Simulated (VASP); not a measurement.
# CoSn2 (I4/mcm) in VASP: single point with LDA

Aim: the single point of CoSn2 with LDA.

Program: VASP 6.6.1. These are calculated values, not measurements. Logs are shortened: lines on timing, memory, paths and dates and some standing lists are left out, and cuts for length are marked.

**1. The cell of the first run**

The structure is tetragonal, space group I4/mcm (No. 140). Conventional cell: a = 6.381 Å, b = 6.381 Å, c = 5.482 Å, α = 90.00°, β = 90.00°, γ = 90.00°. Within 3.6 Å of Co (site symmetry 422) lie 2 Co at 2.74 Å and 8 Sn at 2.75 Å. Sn (site symmetry m2m) has 4 Co at 2.75 Å and 11 Sn at 3.00 to 3.47 Å within 3.6 Å.

**2. Single point, LDA**

INCAR reads:

```
SYSTEM = CoSn2
ALGO = Fast ; EDIFF = 1E-6
ENCUT = 520 ; ISIF = 2
ISMEAR = 0 ; LASPH = .TRUE.
LCHARG = .FALSE. ; LREAL = .FALSE.
LWAVE = .FALSE. ; NBANDS = 46
NELM = 100 ; PREC = Accurate
SIGMA = 0.1
```

KPOINTS reads:

```
k-points
0
G
  8 8 8
  0 0 0
```

POSCAR reads:

```
CoSn2
1.0
   -3.1902694327      3.1902694327      2.7410806458
    3.1902694327     -3.1902694327      2.7410806458
    3.1902694327      3.1902694327     -2.7410806458
Co Sn
2 4
Direct
    0.2500000000      0.2500000000      0.0000000000
    0.7500000000      0.7500000000      0.0000000000
    0.6661601449      0.1661601449      0.8323202897
    0.1661601449      0.3338398551      0.5000000000
    0.3338398551      0.8338398551      0.1676797103
    0.8338398551      0.6661601449      0.5000000000
```

Potentials or basis: VASP PAW LDA potentials, release 64 (Co, Sn_d).

The run is started by

```bash
$ cat potpaw_LDA.64/Co/POTCAR potpaw_LDA.64/Sn_d/POTCAR > POTCAR
$ mpirun -np 1 vasp_std > vasp.out
```

OUTCAR:

```text
SYSTEM = CoSn2
   EDIFF = 1E-6
   ENCUT = 520
   ISIF = 2
   ISMEAR = 0
   LASPH = .TRUE.
   LREAL = .FALSE.
   NELM = 100
   PREC = Accurate

 ion  position               nearest neighbor table
   1  0.250  0.250  0.000-   2 2.74   2 2.74   3 2.75   5 2.75   4 2.75   6 2.75   6 2.75   4 2.75
                             3 2.75   5 2.75
   2  0.750  0.750  0.000-   1 2.74   1 2.74   3 2.75   5 2.75   6 2.75   4 2.75   4 2.75   6 2.75
                             5 2.75   3 2.75
   3  0.666  0.166  0.832-   1 2.75   2 2.75   1 2.75   2 2.75   5 3.00   5 3.13   5 3.13   6 3.36
                             4 3.36   4 3.36   6 3.36   6 3.47   4 3.47   4 3.47   6 3.47
   4  0.166  0.334  0.500-   2 2.75   1 2.75   1 2.75   2 2.75   6 3.00   6 3.13   6 3.13   3 3.36
                             5 3.36   5 3.36   3 3.36   3 3.47   5 3.47   3 3.47   5 3.47
   5  0.334  0.834  0.168-   1 2.75   2 2.75   1 2.75   2 2.75   3 3.00   3 3.13   3 3.13   6 3.36
                             4 3.36   6 3.36   4 3.36   4 3.47   6 3.47   6 3.47   4 3.47
   6  0.834  0.666  0.500-   1 2.75   2 2.75   2 2.75   1 2.75   4 3.00   4 3.13   4 3.13   5 3.36
                             3 3.36   3 3.36   5 3.36   5 3.47   3 3.47   3 3.47   5 3.47

  LATTYP: Found a body centered tetragonal cell.
 ALAT       =     6.3805388654
 C/A-ratio  =     0.8592003602

  Lattice vectors:

 A1 = (  -3.1902694327,   3.1902694327,   2.7410806458)
 A2 = (   3.1902694327,  -3.1902694327,   2.7410806458)
 A3 = (   3.1902694327,   3.1902694327,  -2.7410806458)

Analysis of symmetry for initial positions (statically):
=====================================================================
 Subroutine PRICEL returns:
 Original cell was already a primitive cell.

 Routine SETGRP: Setting up the symmetry group for a
 body centered tetragonal supercell.

 Subroutine GETGRP returns: Found 16 space group operations
 (whereof  8 operations were pure point group operations)
 out of a pool of 16 trial point group operations.

The static configuration has the point symmetry C_4h.
 The point group associated with its full space group is D_4h.

Analysis of symmetry for dynamics (positions and initial velocities):
=====================================================================
 Subroutine PRICEL returns:
 Original cell was already a primitive cell.

 Routine SETGRP: Setting up the symmetry group for a
 body centered tetragonal supercell.

 Subroutine GETGRP returns: Found 16 space group operations
 (whereof  8 operations were pure point group operations)
 out of a pool of 16 trial point group operations.

The dynamic configuration has the point symmetry C_4h.
 The point group associated with its full space group is D_4h.

 Subroutine INISYM returns: Found 16 space group operations
 (whereof  8 operations are pure point group operations),
 and found     1 'primitive' translations

----------------------------------------------------------------------------------------

                                     Primitive cell

  volume of cell :     111.5929

  direct lattice vectors                    reciprocal lattice vectors
    -3.190269433  3.190269433  2.741080646     0.000000000  0.156726575  0.182409810
     3.190269433 -3.190269433  2.741080646     0.156726575  0.000000000  0.182409810
     3.190269433  3.190269433 -2.741080646     0.156726575  0.156726575  0.000000000

  length of vectors
     5.279125042  5.279125042  5.279125042     0.240492324  0.240492324  0.221644847

  position of ions in fractional coordinates (direct lattice)
     0.250000000  0.250000000  0.000000000
     0.750000000  0.750000000  0.000000000
     0.666160145  0.166160145  0.832320290
     0.166160145  0.333839855  0.500000000
     0.333839855  0.833839855  0.167679710
     0.833839855  0.666160145  0.500000000

  ion indices of the primitive-cell ions
   primitive index   ion index
                 1           1
                 2           2
                 3           3
                 4           4
                 5           5
                 6           6

----------------------------------------------------------------------------------------

 KPOINTS: k-points

Automatic generation of k-mesh.
 Grid dimensions read from file:
 generate k-points for:    8    8    8

 Generating k-lattice:

  Cartesian coordinates                     Fractional coordinates (reciprocal lattice)
     0.000000000  0.019590822  0.022801226     0.125000000  0.000000000  0.000000000
     0.019590822  0.000000000  0.022801226     0.000000000  0.125000000  0.000000000
     0.019590822  0.019590822  0.000000000     0.000000000  0.000000000  0.125000000

  Length of vectors
     0.030061541  0.030061541  0.027705606

  Shift w.r.t. Gamma in fractional coordinates (k-lattice)
     0.000000000  0.000000000  0.000000000

 Subroutine IBZKPT returns following result:
 ===========================================

 Found     59 irreducible k-points:

 Following reciprocal coordinates:
            Coordinates               Weight
  0.000000  0.000000  0.000000      1.000000
  0.125000  0.000000 -0.000000      8.000000
  0.250000  0.000000 -0.000000      8.000000
  0.375000  0.000000  0.000000      8.000000
  0.500000  0.000000 -0.000000      4.000000
  0.125000  0.125000 -0.000000      8.000000
[... 16 lines left out ...]
  0.250000  0.125000  0.125000     16.000000
  0.375000  0.125000  0.125000      8.000000
 [... further k-points ...]
   k-points           NKPTS =     59   k-points in BZ     NKDIM =     59   number of bands    NBANDS=     46
   number of dos      NEDOS =    301   number of ions     NIONS =      6
   total plane-waves  NPLWV =  64000
   dimension x,y,z NGX =    40 NGY =   40 NGZ =   40
   dimension x,y,z NGXF=    80 NGYF=   80 NGZF=   80
   ions per type =               2   4
   NGX,Y,Z   is equivalent  to a cutoff of  12.60, 12.60, 12.60 a.u.
   NGXF,Y,Z  is equivalent  to a cutoff of  25.19, 25.19, 25.19 a.u.
 SYSTEM =  CoSn2
   PREC   = accura    normal or accurate (medium, high low for compatibility)
   ISTART =      0    job   : 0-new  1-cont  2-samecut
   ICHARG =      2    charge: 1-file 2-atom 10-const
   ISPIN  =      1    spin polarized calculation?
   LNONCOLLINEAR =      F non collinear calculations
   LSORBIT =      F    spin-orbit coupling
   LASPH  =      T    aspherical Exc in radial PAW
   ENCUT  =  520.0 eV  38.22 Ry    6.18 a.u.   9.82  9.82  9.82*2*pi/ulx,y,z
   NELM   =    100;   NELMIN=  2; NELMDL= -5     # of ELM steps
   EDIFF  = 0.1E-05   stopping-criterion for ELM
   LREAL  =      F    real-space projection
   EDIFFG = 0.1E-04   stopping-criterion for IOM
   NSW    =      0    number of steps for IOM
   IBRION =     -1    ionic relax: 0-MD 1-quasi-New 2-CG
   NFREE  =      0    steps in history (QN), initial steepest desc. (CG)
   ISIF   =      2    stress and relaxation
   ISYM   =      2    0-nonsym 1-usesym 2-fastsym
   POTIM  = 0.5000    time-step for ionic-motion
   TEBEG  =    0.0;   TEEND  =   0.0 temperature during run
   PSTRESS=    0.0 pullay stress
   NELECT =      74.0000    total number of electrons
   NUPDOWN=      -1.0000    fix difference up-down
   EMIN   =  10.00;   EMAX   =-10.00  energy-range for DOS
   EFERMI =   0.00;   METHOD = LEGACY
   ISMEAR =     0;   SIGMA  =   0.10  broadening in eV -4-tet -1-fermi 0-gaus
   EFERMI_NEDOS =   21; number of points for ismear=-14 and -15
   IALGO  =     68    algorithm
   IMIX   =      4    mixing-type and parameters
     AMIX     =   0.40;   BMIX     =  1.00
     AMIX_MAG =   1.60;   BMIX_MAG =  1.00
  volume/ion in A,a.u.               =      18.60       125.51
  Fermi-wavevector in a.u.,A,eV,Ry     =   1.427600  2.697773 27.729244  2.038042
  Thomas-Fermi vector in A             =   2.547752
   LORBIT       =      0    0 simple, 1 ext, 2 COOP (PROOUT), +10 PAW based schemes
   GGA     = CA    functional components
   LHFCALC =     F    Hartree Fock is set to
   AEXX    =    0.0000 exact exchange contribution
   IVDW    =     0    specifies the selected vdW correction
   LEPSILON=     F    determine dielectric tensor
   LRPA    =     F    only Hartree local field effects (RPA)
 non-spin polarized calculation
 RMM-DIIS sequential band-by-band and
 Gauss-broadening in eV      SIGMA  =   0.10
  energy-cutoff  :      520.00
  volume of cell :      111.59
 maximum number of plane-waves:      3026
   NGX = 19   NGY = 19   NGZ = 19

 number of electron      74.0000009 magnetization

 Free energy of the ion-electron system (eV)
  ---------------------------------------------------
  ext. energy  EPLUGINS =         0.00000000
  ---------------------------------------------------
  free energy    TOTEN  =       -34.94031565 eV

  energy without entropy =      -34.92250151  energy(sigma->0) =      -34.93140858

 E-fermi :  10.0633     XC(G=0): -11.9703

 val. band max:       10.0580195312   @ k =   0.1250   0.1250   0.1250
 cond. band min:      10.0648148022   @ k =   0.2500   0.0000  -0.0000
 fundamental gap:      0.0067952710
 Fermi energy:        10.0632657793

 k-point     1 :       0.0000    0.0000    0.0000
  band No.  band energies     occupation
      1     -11.3930      2.00000
      2     -11.3545      2.00000
      3     -11.3469      2.00000
      4     -11.3396      2.00000
      5     -11.3348      2.00000
      6     -11.3348      2.00000
[... 38 lines left out ...]
     45      14.9102      0.00000
     46      15.2778      0.00000

 k-point     2 :       0.1250    0.0000   -0.0000
  band No.  band energies     occupation
      1     -11.3982      2.00000
      2     -11.3777      2.00000
      3     -11.3629      2.00000
      4     -11.3485      2.00000
      5     -11.3445      2.00000
      6     -11.3181      2.00000
[... 38 lines left out ...]
     45      15.0356      0.00000
     46      15.4979      0.00000

 k-point     3 :       0.2500    0.0000   -0.0000
  band No.  band energies     occupation
      1     -11.4125      2.00000
      2     -11.4092      2.00000
      3     -11.3875      2.00000
      4     -11.3531      2.00000
      5     -11.3182      2.00000
      6     -11.3134      2.00000
[... 38 lines left out ...]
     45      14.9952      0.00000
     46      15.4541      0.00000

 k-point     4 :       0.3750    0.0000    0.0000
  band No.  band energies     occupation
      1     -11.4245      2.00000
      2     -11.4244      2.00000
      3     -11.3995      2.00000
      4     -11.3674      2.00000
      5     -11.3118      2.00000
      6     -11.3057      2.00000
[... 920 lines left out ...]
     45      14.9888      0.00000
     46      15.3731      0.00000

 k-point    23 :       0.2500    0.1250    0.1250
  band No.  band energies     occupation
      1     -11.4320      2.00000
      2     -11.4231      2.00000
      3     -11.3814      2.00000
      4     -11.3627      2.00000
      5     -11.3252      2.00000
      6     -11.3132      2.00000
[... 38 lines left out ...]
     45      14.3929      0.00000
     46      15.1179      0.00000

 k-point    24 :       0.3750    0.1250    0.1250
  band No.  band energies     occupation
      1     -11.4296      2.00000
      2     -11.4296      2.00000
      3     -11.3780      2.00000
      4     -11.3780      2.00000
      5     -11.3200      2.00000
      6     -11.3200      2.00000
[... 38 lines left out ...]
     45      14.2110      0.00000
     46      14.2110      0.00000

 [... further k-points ...]

------------------------ aborting loop because EDIFF is reached ----------------------------------------

  FORCE on cell =-STRESS in cart. coord.  units (eV):
  Direction    XX          YY          ZZ          XY          YZ          ZX
  --------------------------------------------------------------------------------------
  -------------------------------------------------------------------------------------
  Total       -5.6612681     -5.6612681     -5.2698676      0.0000000     -0.0000000      0.0000000
  in kB      -81.2807629    -81.2807629    -75.6612933      0.0000000     -0.0000000      0.0000000
  external PRESSURE =     -79.4076064 kB  Pullay stress =       0.0000000 kB

 VOLUME and BASIS-vectors are now :
 -----------------------------------------------------------------------------
  energy-cutoff  :      520.00
  volume of cell :      111.59
      direct lattice vectors                 reciprocal lattice vectors
    -3.190269433  3.190269433  2.741080646     0.000000000  0.156726575  0.182409810
     3.190269433 -3.190269433  2.741080646     0.156726575  0.000000000  0.182409810
     3.190269433  3.190269433 -2.741080646     0.156726575  0.156726575  0.000000000

 POSITION                                       TOTAL-FORCE (eV/Angst)
 -----------------------------------------------------------------------------------
      0.00000      0.00000      1.37054        -0.000000      0.000000      0.000000
      0.00000      0.00000      4.11162        -0.000000      0.000000      0.000000
      1.06019      4.25046      0.00000         0.079612      0.079612      0.000000
      2.13008      1.06019      0.00000        -0.079612      0.079612      0.000000
      2.13008     -1.06019      2.74108        -0.079612     -0.079612     -0.000000
      1.06019      2.13008      2.74108         0.079612     -0.079612      0.000000
 -----------------------------------------------------------------------------------
    total drift:                               -0.000000     -0.000000      0.000000

  FREE ENERGIE OF THE ION-ELECTRON SYSTEM (eV)
  ---------------------------------------------------
  free  energy   TOTEN  =       -34.9403156529 eV

  energy  without entropy=      -34.9225015104  energy(sigma->0) =      -34.93140858
```

Wall time 9 min (1 thread of AMD EPYC 7R13, shared host); peak memory 0.33 GiB.

Results:

```yaml
Free_energy: -34.9403 eV
Pressure: -7.9 GPa
Largest_force: 0.113 eV/Å
Band_gap_on_the_k_mesh: zero (bands 37 and 38 overlap by 1.42 eV)
```

Forces in eV/Å, atoms in the order of the input:
```
Co   0.000  0.000  0.000
Co   0.000  0.000  0.000
Sn   0.080  0.080  0.000
Sn  -0.080  0.080  0.000
Sn  -0.080 -0.080  0.000
Sn   0.080 -0.080  0.000
```

Stress tensor (GPa, compression positive):
```
-8.13  0.00  0.00
 0.00 -8.13  0.00
 0.00  0.00 -7.57
```

Caveat: the cell stands under tension; spin-orbit coupling is left out, which moves the levels of the heavy elements; the run has no spin polarisation. Spin polarisation is off, so any magnetic state and its effect on volume and gap are missing.
